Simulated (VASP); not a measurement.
Cd2SO: single point with PBE

The system is Cd2SO.

```xyz
4
Lattice="1.9480 1.1247 6.4548 -1.9480 1.1247 6.4548 0.0000 -2.2494 6.4548" Properties=species:S:1:pos:R:3 pbc="T T T"
Cd    0.0000    0.0000   17.1753
Cd    0.0000    0.0000    7.0699
S     0.0000    0.0000    9.6254
O     0.0000    0.0000    0.0171
```

The cell was generated, and may not be a known phase.

| Quantity | Value |
| --- | --- |
| Program | VASP 6.6.1 |
| Task | single point |
| Functional | PBE |
| Potentials or basis | VASP PAW PBE potentials, release 64 (Cd, S, O) |
| Cutoff | 600 eV |
| k mesh | 6 × 6 × 6 |
| Occupations | gaussian, width 0.1 eV |
| Spin | no spin polarisation |

| Property | Result |
| --- | --- |
| Pressure | 0.2 GPa |
| Largest force | 0.072 eV/Å |
| Band gap on the k mesh | zero (filled and empty bands touch) |

Forces on the atoms (eV/Å):
```
Cd   0.000  0.000 -0.072
Cd   0.000  0.000  0.049
S    0.000  0.000 -0.024
O    0.000  0.000  0.047
```

Stress tensor (GPa, compression positive):
```
0.18 0.00 0.00
0.00 0.18 0.00
0.00 0.00 0.34
```

Levels at points of the mesh, in eV from the Fermi level:
```csv
k point,band 16,band 17,band 18,band 19,band 20,band 21
"(0.00, 0.00, 0.00)",-0.78,-0.48,-0.07,-0.07,3.72,6.40
"(0.50, 0.00, 0.00)",-2.23,-2.05,-1.07,3.40,4.21,4.79
"(0.50, 0.50, 0.00)",-2.19,-1.18,-0.86,2.47,3.84,4.75
"(0.50, 0.50, 0.50)",-1.33,-0.14,-0.14,1.37,2.76,5.48
```

Run time: 4.3 min on 1 thread of Intel(R) Xeon(R) Processor (Emerald Rapids), with other jobs on the host, peak memory 0.43 GiB.

Caveat: semilocal functionals underestimate gaps, and a narrow one can read as zero.
